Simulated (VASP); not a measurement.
Co:

```xyz
2
Lattice="0.0000 1.8051 1.8051 1.8051 0.0000 1.8051 3.6102 3.6102 0.0000" Properties=species:S:1:pos:R:3 pbc="T T T"
Co    0.0000    0.0000    0.0000
Co    1.8051    1.8051    0.0000
```

This isn't the form of Co at room conditions, which is hcp.

Base run:

| Property | Result |
| --- | --- |
| Program | VASP 6.6.1 |
| Functional | PBE |
| Potentials or basis | VASP PAW PBE potentials, release 64 (Co) |
| Cutoff | 520 eV |
| k mesh | 11 × 11 × 6 |
| Occupations | gaussian, width 0.05 eV |
| Spin | collinear spin, ferromagnetic start |
| Starting moments | [3.0, 3.0] μB |

Its results: pressure -13.5 GPa; net moment 3.41 μB per cell; site moments Co +1.74 μB.

Question: The run is repeated on the same cell with these changes: spin from collinear spin, ferromagnetic start to collinear spin, antiferromagnetic start; moments at the start from [3.0, 3.0] to [4.2, -4.2]. What comes out?

Answer: Pressure -16.4 GPa; net moment 0.00 μB per cell; site moments Co +1.36, -1.36 μB.

Caveats: the cell stands under tension; the antiferromagnetic order is the one typed at the start, and another may lie lower (at least some runs).

Run times: of two timed runs behind this (PBE single point; inputs of 2 atoms), the shorter took 2.3 min of wall time and the longer 3.5 min, on one MPI rank of Intel Xeon 6975P-C (Granite Rapids). Launch command: `mpirun -np 1 vasp_std > vasp.out`. The hosts were shared with other jobs.
